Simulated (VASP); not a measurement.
# GaN (P6_3mc) in VASP: single point with PBE

Aim: the single point of GaN with PBE.

Program: VASP 6.6.1. These are calculated values, not measurements. Logs are shortened: lines on timing, memory, paths and dates and some standing lists are left out, and cuts for length are marked.

**1. The cell of the first run**

Symmetry: P6_3mc, No. 186, hexagonal system. The conventional cell has a = 3.212 Å, b = 3.212 Å, c = 10.357 Å, α = 90.00°, β = 90.00°, γ = 120.00°. Within 2.6 Å of Ga (site symmetry 3m) lie 4 N at 1.95 to 2.00 Å. Within 2.6 Å of Ga (site symmetry 3m) lie 3 N at 1.94 Å. Within 2.6 Å of N (site symmetry 3m) lie 3 Ga at 1.95 Å. N (site symmetry 3m) has 4 Ga at 1.94 to 2.00 Å within 2.6 Å.

**2. Single point, PBE**

Contents of INCAR:

```
SYSTEM = GaN
PREC = Accurate ; ENCUT = 600
EDIFF = 1E-6 ; ISMEAR = 0
SIGMA = 0.01 ; LREAL = .FALSE.
LASPH = .TRUE. ; NELM = 120
ALGO = Normal ; ISIF = 2
LWAVE = .FALSE. ; LCHARG = .FALSE.
GGA = PE ; NBANDS = 46
GGA_COMPAT = .FALSE.
```

Contents of KPOINTS:

```
regular mesh
0
G
  6 6 2
  0 0 0
```

Contents of POSCAR:

```
GaN
1.0
    3.2115400000      0.0000000000      0.0000000000
   -1.6057700000      2.7812700000      0.0000000000
    0.0000000000      0.0000000000     10.3568400000
Ga N
4 4
Direct
    0.0000000000      0.0000000000      0.2858700000
    0.3333333333      0.6666666667      0.5373500000
    0.6666666667      0.3333333333      0.0373500000
    0.0000000000      0.0000000000      0.7858700000
    0.3333333333      0.6666666667      0.8437400000
    0.0000000000      0.0000000000      0.5930400000
    0.6666666667      0.3333333333      0.3437500000
    0.0000000000      0.0000000000      0.0930400000
```

Potentials or basis: VASP PAW PBE potentials, release 64 (Ga_d, N).

On the command line:

```bash
> cat potpaw_PBE.64/Ga_d/POTCAR potpaw_PBE.64/N/POTCAR > POTCAR
> mpirun -np 1 vasp_std > vasp.out
```

OUTCAR:

```text
SYSTEM = GaN
   PREC = Accurate
   ENCUT = 600
   EDIFF = 1E-6
   ISMEAR = 0
   LREAL = .FALSE.
   LASPH = .TRUE.
   NELM = 120
   ISIF = 2
   GGA = PE

 ion  position               nearest neighbor table
   1  0.000  0.000  0.286-   7 1.95   7 1.95   7 1.95   8 2.00
   2  0.333  0.667  0.537-   6 1.94   6 1.94   6 1.94
   3  0.667  0.333  0.037-   8 1.94   8 1.94   8 1.94
   4  0.000  0.000  0.786-   5 1.95   5 1.95   5 1.95   6 2.00
   5  0.333  0.667  0.844-   4 1.95   4 1.95   4 1.95
   6  0.000  0.000  0.593-   2 1.94   2 1.94   2 1.94   4 2.00
   7  0.667  0.333  0.344-   1 1.95   1 1.95   1 1.95
   8  0.000  0.000  0.093-   3 1.94   3 1.94   3 1.94   1 2.00

  LATTYP: Found a hexagonal cell.
 ALAT       =     3.2115400000
 C/A-ratio  =     3.2248827665

  Lattice vectors:

 A1 = (   3.2115400000,   0.0000000000,   0.0000000000)
 A2 = (  -1.6057700000,   2.7812700000,   0.0000000000)
 A3 = (   0.0000000000,   0.0000000000,  10.3568400000)

Analysis of symmetry for initial positions (statically):
=====================================================================
 Subroutine PRICEL returns:
 Original cell was already a primitive cell.

 Routine SETGRP: Setting up the symmetry group for a
 hexagonal supercell.

 Subroutine GETGRP returns: Found  6 space group operations
 (whereof  6 operations were pure point group operations)
 out of a pool of 24 trial point group operations.

The static configuration has the point symmetry C_3v.

Analysis of symmetry for dynamics (positions and initial velocities):
=====================================================================
 Subroutine PRICEL returns:
 Original cell was already a primitive cell.

 Routine SETGRP: Setting up the symmetry group for a
 hexagonal supercell.

 Subroutine GETGRP returns: Found  6 space group operations
 (whereof  6 operations were pure point group operations)
 out of a pool of 24 trial point group operations.

The dynamic configuration has the point symmetry C_3v.

 Subroutine INISYM returns: Found  6 space group operations
 (whereof  6 operations are pure point group operations),
 and found     1 'primitive' translations

----------------------------------------------------------------------------------------

                                     Primitive cell

  volume of cell :      92.5090

[... 92 lines left out ...]
   NSW    =      0    number of steps for IOM
   IBRION =     -1    ionic relax: 0-MD 1-quasi-New 2-CG
   NFREE  =      0    steps in history (QN), initial steepest desc. (CG)
   ISIF   =      2    stress and relaxation
   ISYM   =      2    0-nonsym 1-usesym 2-fastsym
   POTIM  = 0.5000    time-step for ionic-motion
   TEBEG  =    0.0;   TEEND  =   0.0 temperature during run
   PSTRESS=    0.0 pullay stress
   NELECT =      72.0000    total number of electrons
   NUPDOWN=      -1.0000    fix difference up-down
   EMIN   =  10.00;   EMAX   =-10.00  energy-range for DOS
   EFERMI =   0.00;   METHOD = LEGACY
   ISMEAR =     0;   SIGMA  =   0.01  broadening in eV -4-tet -1-fermi 0-gaus
   EFERMI_NEDOS =   21; number of points for ismear=-14 and -15
   IALGO  =     38    algorithm
   IMIX   =      4    mixing-type and parameters
     AMIX     =   0.40;   BMIX     =  1.00
     AMIX_MAG =   1.60;   BMIX_MAG =  1.00
  volume/ion in A,a.u.               =      11.56        78.04
  Fermi-wavevector in a.u.,A,eV,Ry     =   1.505882  2.845705 30.853687  2.267682
  Thomas-Fermi vector in A             =   2.616673
   LORBIT       =      0    0 simple, 1 ext, 2 COOP (PROOUT), +10 PAW based schemes
   GGA     = PE    functional components
   LHFCALC =     F    Hartree Fock is set to
   AEXX    =    0.0000 exact exchange contribution
   IVDW    =     0    specifies the selected vdW correction
   LEPSILON=     F    determine dielectric tensor
   LRPA    =     F    only Hartree local field effects (RPA)
 non-spin polarized calculation
 Gauss-broadening in eV      SIGMA  =   0.01
  energy-cutoff  :      600.00
  volume of cell :       92.51
 maximum number of plane-waves:      3120
 NGX is ok and might be reduce to    28

 number of electron      71.9999984 magnetization

 Free energy of the ion-electron system (eV)
  ---------------------------------------------------
  ext. energy  EPLUGINS =         0.00000000
  ---------------------------------------------------
  free energy    TOTEN  =       -46.34313114 eV

  energy without entropy =      -46.34313114  energy(sigma->0) =      -46.34313114

 E-fermi :   5.7845     XC(G=0): -11.7097

 val. band max:        5.6802936340   @ k =   0.0000   0.0000   0.0000
 cond. band min:       6.4941528436   @ k =   0.0000   0.0000   0.0000
 fundamental gap:      0.8138592096
 Fermi energy:         5.7845190647

 k-point     1 :       0.0000    0.0000    0.0000
  band No.  band energies     occupation
      1     -10.7093      2.00000
      2     -10.4204      2.00000
      3      -9.6168      2.00000
      4      -9.5204      2.00000
      5      -8.7003      2.00000
      6      -8.7003      2.00000
[... 675 lines left out ...]
     45      14.3776      0.00000
     46      14.3808      0.00000

------------------------ aborting loop because EDIFF is reached ----------------------------------------

  FORCE on cell =-STRESS in cart. coord.  units (eV):
  Direction    XX          YY          ZZ          XY          YZ          ZX
  --------------------------------------------------------------------------------------
  -------------------------------------------------------------------------------------
  Total       -1.5914752     -1.5914693      2.7459876     -0.0000000      0.0000000      0.0000000
  in kB      -27.5630147    -27.5629111     47.5581989     -0.0000000      0.0000000      0.0000000
  external PRESSURE =      -2.5225756 kB  Pullay stress =       0.0000000 kB

 VOLUME and BASIS-vectors are now :
 -----------------------------------------------------------------------------
  energy-cutoff  :      600.00
  volume of cell :       92.51
      direct lattice vectors                 reciprocal lattice vectors
     3.211540000  0.000000000  0.000000000     0.311377096  0.179773988  0.000000000
    -1.605770000  2.781270000  0.000000000     0.000000000  0.359547976  0.000000000
     0.000000000  0.000000000 10.356840000     0.000000000  0.000000000  0.096554548

 POSITION                                       TOTAL-FORCE (eV/Angst)
 -----------------------------------------------------------------------------------
      0.00000      0.00000      2.96071         0.000000     -0.000000      0.026427
     -0.00000      1.85418      5.56525         0.000000      0.000000     -0.139294
      1.60577      0.92709      0.38683        -0.000000     -0.000000     -0.139454
      0.00000      0.00000      8.13913         0.000000     -0.000000      0.025701
     -0.00000      1.85418      8.73848         0.000000     -0.000000      0.327983
      0.00000      0.00000      6.14202         0.000000     -0.000000     -0.214189
      1.60577      0.92709      3.56016        -0.000000      0.000000      0.326962
      0.00000      0.00000      0.96360        -0.000000     -0.000000     -0.214136
 -----------------------------------------------------------------------------------
    total drift:                                0.000000      0.000000      0.000691

  FREE ENERGIE OF THE ION-ELECTRON SYSTEM (eV)
  ---------------------------------------------------
  free  energy   TOTEN  =       -46.3431311373 eV

  energy  without entropy=      -46.3431311373  energy(sigma->0) =      -46.34313114
```

stdout:

```text
POSCAR found type information on POSCAR GaN
 POSCAR found :  2 types and       8 ions
 scaLAPACK will be used
 LDA part: xc-table for (Slater+PW92), standard interpolation
 POSCAR, INCAR and KPOINTS ok, starting setup
 FFT: planning ... GRIDC
 FFT: planning ... GRID_SOFT
 FFT: planning ... GRID
 WAVECAR not read
 entering main loop
```

Wall time 1.9 min (1 thread of Intel Xeon (Emerald Rapids), shared host); peak memory 0.27 GiB.

What came out:

```yaml
Free_energy: -46.3431 eV
Pressure: -0.3 GPa
Largest_force: 0.328 eV/Å
Band_gap_on_the_k_mesh: 0.81 eV
```

Forces in eV/Å, atoms in the order of the input:
```
Ga   0.000  0.000  0.026
Ga   0.000  0.000 -0.139
Ga   0.000  0.000 -0.139
Ga   0.000  0.000  0.026
N    0.000  0.000  0.328
N    0.000  0.000 -0.214
N    0.000  0.000  0.327
N    0.000  0.000 -0.214
```

Stress tensor (GPa, compression positive):
```
-2.76  0.00  0.00
 0.00 -2.76  0.00
 0.00  0.00  4.76
```

Levels at points of the mesh, in eV from the valence-band top:
| k point | band 32 | band 33 | band 34 | band 35 | band 36 | band 37 | band 38 | band 39 | band 40 | band 41 |
| --- | --- | --- | --- | --- | --- | --- | --- | --- | --- | --- |
| (0.00, 0.00, 0.00) | -0.57 | -0.57 | -0.54 | -0.54 | 0.00 | 0.81 | 3.31 | 3.51 | 3.57 | 7.00 |
| (0.50, 0.00, 0.00) | -2.33 | -2.15 | -1.93 | -1.52 | -0.75 | 1.94 | 2.44 | 4.70 | 4.74 | 5.84 |
| (0.00, 0.00, 0.50) | -1.39 | -0.56 | -0.56 | -0.56 | -0.56 | 2.25 | 2.25 | 3.62 | 3.62 | 7.38 |
| (0.50, 0.00, 0.50) | -3.04 | -1.77 | -1.77 | -1.40 | -1.40 | 2.48 | 2.48 | 4.49 | 4.49 | 5.93 |

Caveat: the stress differs along the axes, from -3 to 5 GPa.
